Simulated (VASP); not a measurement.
# Cu (Im-3m) in VASP: further runs

The runs below take Cu through single point, relaxation of cell and atoms, with PBEsol.

Everything below comes from runs of VASP 6.6.1. Logs are shortened: lines on timing, memory, paths and dates and some standing lists are left out, and cuts for length are marked.

**1. The cell of the first run**

The structure is cubic, space group Im-3m (No. 229). Conventional cell: a = 2.786 Å, b = 2.786 Å, c = 2.786 Å, α = 90.00°, β = 90.00°, γ = 90.00°. Within 3.2 Å of Cu (site symmetry m-3m) lie 14 Cu at 2.41 to 2.79 Å.

**2. Single point, PBEsol**

Contents of INCAR:

```
SYSTEM = Cu
ALGO = Normal ; EDIFF = 1E-6
ENCUT = 600 ; GGA = PS
GGA_COMPAT = .FALSE. ; ISIF = 2
ISMEAR = 0 ; LASPH = .TRUE.
LCHARG = .FALSE. ; LREAL = .FALSE.
LWAVE = .FALSE. ; NBANDS = 12
NELM = 120 ; PREC = Accurate
SIGMA = 0.1
```

Contents of KPOINTS:

```
k-points
0
G
  8 8 8
  0 0 0
```

Contents of POSCAR:

```
Cu
1.0
   -1.3929037155      1.3929037155      1.3929037155
    1.3929037155     -1.3929037155      1.3929037155
    1.3929037155      1.3929037155     -1.3929037155
Cu
1
Direct
    0.0000000000      0.0000000000      0.0000000000
```

Potentials or basis: VASP PAW PBE potentials, release 64 (Cu).

Launch:

```sh
$ cat potpaw_PBE.64/Cu/POTCAR > POTCAR
$ mpirun -np 1 vasp_std > vasp.out
```

OUTCAR:

```text
SYSTEM = Cu
   EDIFF = 1E-6
   ENCUT = 600
   GGA = PS
   ISIF = 2
   ISMEAR = 0
   LASPH = .TRUE.
   LREAL = .FALSE.
   NELM = 120
   PREC = Accurate

 ion  position               nearest neighbor table
   1  0.000  0.000  0.000-

  LATTYP: Found a body centered cubic cell.
 ALAT       =     2.7858074310

  Lattice vectors:

 A1 = (  -1.3929037155,   1.3929037155,   1.3929037155)
 A2 = (   1.3929037155,  -1.3929037155,   1.3929037155)
 A3 = (   1.3929037155,   1.3929037155,  -1.3929037155)

Analysis of symmetry for initial positions (statically):
=====================================================================
 Subroutine PRICEL returns:
 Original cell was already a primitive cell.

 Routine SETGRP: Setting up the symmetry group for a
 body centered cubic supercell.

 Subroutine GETGRP returns: Found 48 space group operations
 (whereof 48 operations were pure point group operations)
 out of a pool of 48 trial point group operations.

The static configuration has the point symmetry O_h .

Analysis of symmetry for dynamics (positions and initial velocities):
=====================================================================
 Subroutine PRICEL returns:
 Original cell was already a primitive cell.

 Routine SETGRP: Setting up the symmetry group for a
 body centered cubic supercell.

 Subroutine GETGRP returns: Found 48 space group operations
 (whereof 48 operations were pure point group operations)
 out of a pool of 48 trial point group operations.

The dynamic configuration has the point symmetry O_h .

 Subroutine INISYM returns: Found 48 space group operations
 (whereof 48 operations are pure point group operations),
 and found     1 'primitive' translations

----------------------------------------------------------------------------------------

                                     Primitive cell

  volume of cell :      10.8099

  direct lattice vectors                    reciprocal lattice vectors
    -1.392903715  1.392903715  1.392903715     0.000000000  0.358962356  0.358962356
     1.392903715 -1.392903715  1.392903715     0.358962356  0.000000000  0.358962356
     1.392903715  1.392903715 -1.392903715     0.358962356  0.358962356  0.000000000

  length of vectors
[... 78 lines left out ...]
   ENCUT  =  600.0 eV  44.10 Ry    6.64 a.u.   4.82  4.82  4.82*2*pi/ulx,y,z
   NELM   =    120;   NELMIN=  2; NELMDL= -5     # of ELM steps
   EDIFF  = 0.1E-05   stopping-criterion for ELM
   LREAL  =      F    real-space projection
   EDIFFG = 0.1E-04   stopping-criterion for IOM
   NSW    =      0    number of steps for IOM
   IBRION =     -1    ionic relax: 0-MD 1-quasi-New 2-CG
   NFREE  =      0    steps in history (QN), initial steepest desc. (CG)
   ISIF   =      2    stress and relaxation
   ISYM   =      2    0-nonsym 1-usesym 2-fastsym
   POTIM  = 0.5000    time-step for ionic-motion
   TEBEG  =    0.0;   TEEND  =   0.0 temperature during run
   PSTRESS=    0.0 pullay stress
   NELECT =      11.0000    total number of electrons
   NUPDOWN=      -1.0000    fix difference up-down
   EMIN   =  10.00;   EMAX   =-10.00  energy-range for DOS
   EFERMI =   0.00;   METHOD = LEGACY
   ISMEAR =     0;   SIGMA  =   0.10  broadening in eV -4-tet -1-fermi 0-gaus
   EFERMI_NEDOS =   21; number of points for ismear=-14 and -15
   IALGO  =     38    algorithm
   IMIX   =      4    mixing-type and parameters
     AMIX     =   0.40;   BMIX     =  1.00
     AMIX_MAG =   1.60;   BMIX_MAG =  1.00
  volume/ion in A,a.u.               =      10.81        72.95
  Fermi-wavevector in a.u.,A,eV,Ry     =   1.646637  3.111693 36.891035  2.711415
  Thomas-Fermi vector in A             =   2.736232
   LORBIT       =      0    0 simple, 1 ext, 2 COOP (PROOUT), +10 PAW based schemes
   GGA     = PS    functional components
   LHFCALC =     F    Hartree Fock is set to
   AEXX    =    0.0000 exact exchange contribution
   IVDW    =     0    specifies the selected vdW correction
   LEPSILON=     F    determine dielectric tensor
   LRPA    =     F    only Hartree local field effects (RPA)
 non-spin polarized calculation
 Gauss-broadening in eV      SIGMA  =   0.10
  energy-cutoff  :      600.00
  volume of cell :       10.81
 maximum number of plane-waves:       372
   NGX =  9   NGY =  9   NGZ =  9

 number of electron      11.0000012 magnetization

 Free energy of the ion-electron system (eV)
  ---------------------------------------------------
  ext. energy  EPLUGINS =         0.00000000
  ---------------------------------------------------
  free energy    TOTEN  =        -4.21637890 eV

  energy without entropy =       -4.20927535  energy(sigma->0) =       -4.21282712

 E-fermi :   8.6101     XC(G=0): -13.4370

 val. band max:        8.5801800269   @ k =   0.2500   0.1250   0.1250
 cond. band min:       8.9000769637   @ k =   0.2500   0.2500   0.0000
 fundamental gap:      0.3198969368
 Fermi energy:         8.6100899408

 k-point     1 :       0.0000    0.0000    0.0000
  band No.  band energies     occupation
      1      -1.5352      2.00000
      2       5.1312      2.00000
      3       5.1312      2.00000
      4       5.1312      2.00000
      5       6.2912      2.00000
      6       6.2912      2.00000
      7      34.4501      0.00000
      8      34.4501      0.00000
      9      34.4501      0.00000
     10      38.8791      0.00000
     11      38.8791      0.00000
     12      39.0930      0.00000
[... 331 lines left out ...]
 k-point    24 :      -0.3750    0.3750    0.2500
  band No.  band energies     occupation
      1       3.6317      2.00000
      2       4.3144      2.00000
      3       5.4834      2.00000
      4       5.8328      2.00000
      5       6.6636      2.00000
      6       9.0338      0.00000
      7      18.5120      0.00000
      8      21.6377      0.00000
      9      24.9057      0.00000
     10      28.3617      0.00000
     11      37.8652      0.00000
     12      40.7396      0.00000

 [... further k-points ...]
[... 5 lines left out ...]
  --------------------------------------------------------------------------------------
  -------------------------------------------------------------------------------------
  Total        0.6862698      0.6862698      0.6862698     -0.0000000     -0.0000000     -0.0000000
  in kB      101.7143392    101.7143392    101.7143392     -0.0000000     -0.0000000     -0.0000000
  external PRESSURE =     101.7143392 kB  Pullay stress =       0.0000000 kB

 VOLUME and BASIS-vectors are now :
 -----------------------------------------------------------------------------
  energy-cutoff  :      600.00
  volume of cell :       10.81
      direct lattice vectors                 reciprocal lattice vectors
    -1.392903715  1.392903715  1.392903715     0.000000000  0.358962356  0.358962356
     1.392903715 -1.392903715  1.392903715     0.358962356  0.000000000  0.358962356
     1.392903715  1.392903715 -1.392903715     0.358962356  0.358962356  0.000000000

 POSITION                                       TOTAL-FORCE (eV/Angst)
 -----------------------------------------------------------------------------------
      0.00000      0.00000      0.00000         0.000000      0.000000      0.000000
 -----------------------------------------------------------------------------------
    total drift:                               -0.000000     -0.000000      0.000000

  FREE ENERGIE OF THE ION-ELECTRON SYSTEM (eV)
  ---------------------------------------------------
  free  energy   TOTEN  =        -4.2163789013 eV

  energy  without entropy=       -4.2092753465  energy(sigma->0) =       -4.21282712
```

OSZICAR:

```text
N       E                     dE             d eps       ncg     rms          rms(c)
DAV:   1     0.421801458663E+02    0.42180E+02   -0.59862E+03   796   0.182E+03
DAV:   2    -0.404098460012E+01   -0.46221E+02   -0.43375E+02   700   0.216E+02
DAV:   3    -0.532053864354E+01   -0.12796E+01   -0.12762E+01   796   0.414E+01
DAV:   4    -0.532768909920E+01   -0.71505E-02   -0.71495E-02   768   0.270E+00
DAV:   5    -0.532775088415E+01   -0.61785E-04   -0.61784E-04   844   0.247E-01    0.837E+00
DAV:   6    -0.458090715456E+01    0.74684E+00   -0.15009E+01   804   0.774E+01    0.368E+00
DAV:   7    -0.423448898791E+01    0.34642E+00   -0.21871E+00   808   0.290E+01    0.709E-01
DAV:   8    -0.421712878519E+01    0.17360E-01   -0.89622E-03   968   0.954E-01    0.196E-01
DAV:   9    -0.421636861977E+01    0.76017E-03   -0.35619E-03   868   0.102E+00    0.219E-02
DAV:  10    -0.421637857825E+01   -0.99585E-05   -0.34779E-05   996   0.970E-02    0.435E-03
DAV:  11    -0.421637890126E+01   -0.32301E-06   -0.29109E-07   532   0.774E-03
   1 F= -.42163789E+01 E0= -.42128271E+01  d E =-.710355E-02
```

stdout:

```text
POSCAR found type information on POSCAR Cu
 POSCAR found :  1 types and       1 ions
 scaLAPACK will be used
 -----------------------------------------------------------------------------
|                                                                             |
|                                                                             |
|     You enforced a specific xc type in the INCAR file but a different       |
|     I HOPE YOU KNOW WHAT YOU ARE DOING!                                     |
|                                                                             |
 -----------------------------------------------------------------------------

 LDA part: xc-table for (Slater+PW92), standard interpolation
 POSCAR, INCAR and KPOINTS ok, starting setup
 FFT: planning ... GRIDC
 FFT: planning ... GRID_SOFT
 FFT: planning ... GRID
 WAVECAR not read
 entering main loop
```

Run time: 2.7 s. Hardware: 1 thread of AMD EPYC 9R45 (Zen 5), shared host; peak memory 0.09 GiB.

Results:

* Free energy: -4.2164 eV
* Pressure: 10.2 GPa

Caveat: the k points lie up to 0.40 Å⁻¹ apart; the PAW data sets were made with another functional, which shifts forces and pressure a little.

**3. Single point, PBEsol**

This run uses another cell than the first one, of 11.32 Å³/atom, 1.047 times its volume.

Contents of INCAR:

```
SYSTEM = Cu
PREC = Accurate ; ENCUT = 600
EDIFF = 1E-6 ; ISMEAR = 0
SIGMA = 0.1 ; LREAL = .FALSE.
LASPH = .TRUE. ; NELM = 120
ALGO = Normal ; ISIF = 2
LWAVE = .FALSE. ; LCHARG = .FALSE.
GGA = PS ; NBANDS = 12
GGA_COMPAT = .FALSE.
```

Contents of KPOINTS:

```
regular mesh
0
G
  10 10 10
  0 0 0
```

Contents of POSCAR:

```
Cu
1.0
   -1.4145179134      1.4145179134      1.4145179134
    1.4145179134     -1.4145179134      1.4145179134
    1.4145179134      1.4145179134     -1.4145179134
Cu
1
Direct
    0.0000000000      0.0000000000      0.0000000000
```

Potentials or basis: VASP PAW PBE potentials, release 64 (Cu).

Launch:

```sh
$ cat potpaw_PBE.64/Cu/POTCAR > POTCAR
$ mpirun -np 1 vasp_std > vasp.out
```

OUTCAR:

```text
SYSTEM = Cu
   PREC = Accurate
   ENCUT = 600
   EDIFF = 1E-6
   ISMEAR = 0
   LREAL = .FALSE.
   LASPH = .TRUE.
   NELM = 120
   ISIF = 2
   GGA = PS

 ion  position               nearest neighbor table
   1  0.000  0.000  0.000-

  LATTYP: Found a body centered cubic cell.
 ALAT       =     2.8290358268

  Lattice vectors:

 A1 = (  -1.4145179134,   1.4145179134,   1.4145179134)
 A2 = (   1.4145179134,  -1.4145179134,   1.4145179134)
 A3 = (   1.4145179134,   1.4145179134,  -1.4145179134)

[... 529 lines left out ...]
      4       5.4266      2.00000
      5       5.7990      2.00000
      6       6.0883      2.00000
      7      19.6126      0.00000
      8      25.8628      0.00000
      9      26.6225      0.00000
     10      32.8891      0.00000
     11      33.4326      0.00000
     12      36.1882      0.00000

 [... further k-points ...]
[... 5 lines left out ...]
  --------------------------------------------------------------------------------------
  -------------------------------------------------------------------------------------
  Total        0.0827127      0.0827127      0.0827127      0.0000000      0.0000000     -0.0000000
  in kB       11.7057017     11.7057017     11.7057017      0.0000000      0.0000000     -0.0000000
  external PRESSURE =      11.7057017 kB  Pullay stress =       0.0000000 kB

 VOLUME and BASIS-vectors are now :
 -----------------------------------------------------------------------------
  energy-cutoff  :      600.00
  volume of cell :       11.32
      direct lattice vectors                 reciprocal lattice vectors
    -1.414517913  1.414517913  1.414517913     0.000000000  0.353477319  0.353477319
     1.414517913 -1.414517913  1.414517913     0.353477319  0.000000000  0.353477319
     1.414517913  1.414517913 -1.414517913     0.353477319  0.353477319  0.000000000

 POSITION                                       TOTAL-FORCE (eV/Angst)
 -----------------------------------------------------------------------------------
      0.00000      0.00000      0.00000         0.000000      0.000000      0.000000
 -----------------------------------------------------------------------------------
    total drift:                               -0.000000     -0.000000      0.000000

  FREE ENERGIE OF THE ION-ELECTRON SYSTEM (eV)
  ---------------------------------------------------
  free  energy   TOTEN  =        -4.2488037458 eV

  energy  without entropy=       -4.2453859609  energy(sigma->0) =       -4.24709485
```

OSZICAR:

```text
N       E                     dE             d eps       ncg     rms          rms(c)
DAV:   1     0.450726942396E+02    0.45073E+02   -0.58936E+03  1244   0.172E+03
DAV:   2    -0.384146743713E+01   -0.48914E+02   -0.45389E+02  1156   0.219E+02
DAV:   3    -0.534545101457E+01   -0.15040E+01   -0.14943E+01  1324   0.435E+01
DAV:   4    -0.535534806480E+01   -0.98971E-02   -0.98957E-02  1300   0.308E+00
DAV:   5    -0.535543185614E+01   -0.83791E-04   -0.83790E-04  1304   0.282E-01    0.836E+00
DAV:   6    -0.466189684953E+01    0.69354E+00   -0.16081E+01  1296   0.789E+01    0.406E+00
DAV:   7    -0.426498117313E+01    0.39692E+00   -0.24752E+00  1312   0.305E+01    0.654E-01
DAV:   8    -0.424990444298E+01    0.15077E-01   -0.65123E-03  1472   0.865E-01    0.241E-01
DAV:   9    -0.424879596580E+01    0.11085E-02   -0.57331E-03  1404   0.131E+00    0.244E-02
DAV:  10    -0.424880380198E+01   -0.78362E-05   -0.27854E-05  1632   0.840E-02    0.938E-03
DAV:  11    -0.424880374578E+01    0.56206E-07   -0.24245E-06   872   0.322E-02
   1 F= -.42488037E+01 E0= -.42470949E+01  d E =-.341778E-02
```

Run time: 3.9 s. Hardware: 1 thread of AMD EPYC 9R45 (Zen 5), shared host; peak memory 0.09 GiB.

Results:

```
Free energy : -4.2488 eV
Pressure    : 1.2 GPa
```

Levels at points of the mesh, in eV from the Fermi level:
```
           k point  band 2  band 3  band 4  band 5  band 6  band 7  band 8  band 9  band 10  band 11
(0.00, 0.00, 0.00)   -3.29   -3.29   -3.29   -2.21   -2.21   25.42   25.42   25.42    29.36    29.36
(0.50, 0.00, 0.00)   -4.05   -2.25   -2.09   -1.43   -0.77    4.52   17.78   17.99    21.81    24.94
(0.50, 0.50, 0.50)   -4.93   -1.61   -1.61   -1.61    8.30    8.30    8.30   13.87    13.87    16.60
```

Caveat: the PAW data sets were made with another functional, which shifts forces and pressure a little.

**4. Relaxation of cell and atoms, PBEsol**

Contents of INCAR:

```
PREC = Accurate
ENCUT = 600
EDIFF = 1E-7
ISMEAR = 0
SIGMA = 0.1
LREAL = False
LASPH = True
NELM = 120
ALGO = Normal
ISIF = 3
LWAVE = False
LCHARG = False
GGA = PS
IBRION = 2
NSW = 80
EDIFFG = -0.05
GGA_COMPAT = False
NELMIN = 4
```

Contents of KPOINTS:

```
Automatic mesh
0
Gamma
  10 10 10
```

Contents of POSCAR:

```
Cu
1.0
   -1.3929037155      1.3929037155      1.3929037155
    1.3929037155     -1.3929037155      1.3929037155
    1.3929037155      1.3929037155     -1.3929037155
Cu
1
Direct
    0.0000000000      0.0000000000      0.0000000000
```

Launch:

```sh
$ cat potpaw_PBE.64/Cu/POTCAR > POTCAR
$ mpirun -np 1 vasp_std > vasp.out
```

Run time: 7.9 s. Hardware: 1 thread of AMD EPYC 9R45 (Zen 5), shared host; peak memory 0.1 GiB.

Results (log left out):

| Quantity | Value |
| --- | --- |
| Free energy | -4.2490 eV |
| Relaxed volume | 11.40 Å³/atom |
| Relaxed cell | a = 2.456 Å, b = 2.456 Å, c = 2.456 Å, α = 109.47°, β = 109.47°, γ = 109.47° |
| Space group after relaxing (to 0.05 Å) | Im-3m (No. 229) |
| Energy gained by relaxing | 17.3 meV/atom |
| Ionic steps | 3 |
| Pressure after relaxing | 0.0 GPa |

The path:
```tsv
step	energy change (eV)	largest force (eV/Å)	pressure (GPa)	volume (Å³)
1	0.0000	0.0000	9.92	10.81
2	-0.0076	0.0000	-6.13	11.89
3	-0.0173	0.0000	-0.01	11.40
```

Final structure:
```
CELL_PARAMETERS angstrom
-1.41795 1.41795 1.41795
1.41795 -1.41795 1.41795
1.41795 1.41795 -1.41795
ATOMIC_POSITIONS crystal
Cu 0.00000 0.00000 0.00000
```

Levels at points of the mesh, in eV from the Fermi level:
```
           k point  band 3  band 4  band 5  band 6  band 7  band 8  band 9
(0.00, 0.00, 0.00)   -3.27   -3.27   -2.19   -2.19   25.35   25.35   25.35
(0.50, 0.00, 0.00)   -2.24   -2.08   -1.42   -0.75    4.48   17.73   17.90
(0.50, 0.50, 0.50)   -1.60   -1.60   -1.60    8.27    8.27    8.27   13.81
```

Caveat: the PAW data sets were made with another functional, which shifts forces and pressure a little.

**5. Overview**

```csv
task,cell,k mesh,gap on the mesh (eV),pressure (GPa)
single point,"a = 2.413 Å, angles 109.5°, 1 atom",8 × 8 × 8,none,10.2
single point,"a = 2.450 Å, angles 109.5°, 1 atom",10 × 10 × 10,none,1.2
relaxation of cell and atoms,"relaxed from a = 2.413 Å, angles 109.5°, 1 atom",10 × 10 × 10,none,0.0
```

Alike in all rows: level PBEsol; potentials or basis VASP PAW PBE potentials, release 64 (Cu); no spin polarisation; cutoff (eV) 600; smearing gaussian 0.1 eV.

Caveats: some runs use coarse meshes; the PAW data sets were made with another functional, which shifts forces and pressure a little.

Total energies depend on the potentials used, so only differences within one code and one set of settings carry meaning.
